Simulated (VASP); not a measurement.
Crystal: BeCd2S3.

```
Be Cd S
1.0
     6.23883    0.00000    0.00000
    -3.11941    5.40298    0.00000
     0.00000    0.00000    3.62283
Be Cd S
1 2 3
Direct
  0.00000 0.00000 0.50000
  0.33333 0.66667 0.50000
  0.66667 0.33333 0.50000
  0.00000 0.50000 0.00000
  0.50000 0.00000 0.00000
  0.50000 0.50000 0.00000
```

The cell was generated, and may not be a known phase.

- Program: VASP 6.6.1
- Task: relaxation of cell and atoms
- Functional: PBE
- Potentials or basis: VASP PAW PBE potentials, release 64 (Be, Cd, S)
- Cutoff: 600 eV
- k mesh: 2 × 2 × 3
- Occupations: gaussian, width 0.15 eV
- Spin: no spin polarisation

At the start: pressure 11.3 GPa; volume 20.35 Å³/atom.

Q: How do energy, volume and symmetry change on relaxing?

A: Over 6 steps the energy falls by 110.9 meV/atom and the volume is 24.05 Å³/atom (+18.2 %); space group P6/mmm (No. 191, to 0.1 Å) before and after.

Step by step:
```
step  energy change (eV)  largest force (eV/Å)  pressure (GPa)  volume (Å³)
   1              0.0000                0.0000           11.35       122.12
   2             -0.5931                0.0000           -2.02       149.36
   3             -0.6452                0.0000            0.21       142.09
   4             -0.6452                0.0000            0.07       142.51
   5             -0.6510                0.0000            0.05       142.97
   6             -0.6656                0.0000            0.03       144.32
```

Final structure:
```yaml
crystal:
  lattice:
    - [6.61362, 0.00000, 0.00000]
    - [-3.30681, 5.72756, 0.00000]
    - [0.00000, 0.00000, 3.81006]
  atoms:
    - { symbol: Be, position: [0.00000, 0.00000, 0.50000] }
    - { symbol: Cd, position: [0.33333, 0.66667, 0.50000] }
    - { symbol: Cd, position: [0.66667, 0.33333, 0.50000] }
    - { symbol: S, position: [0.00000, 0.50000, 0.00000] }
    - { symbol: S, position: [0.50000, 0.00000, 0.00000] }
    - { symbol: S, position: [0.50000, 0.50000, 0.00000] }
```

Caveat: the k points lie up to 0.55 Å⁻¹ apart in the final cell; the volume moved by over 15 % at a fixed basis, so the end points are rough.

Timing: the PBE cell relaxation behind this (6 atoms in its input) took 3.6 min of wall time on one MPI rank of Intel Xeon 8259CL. The command was `mpirun -np 1 vasp_std > vasp.out`. The host was shared with other jobs, which can slow a run.
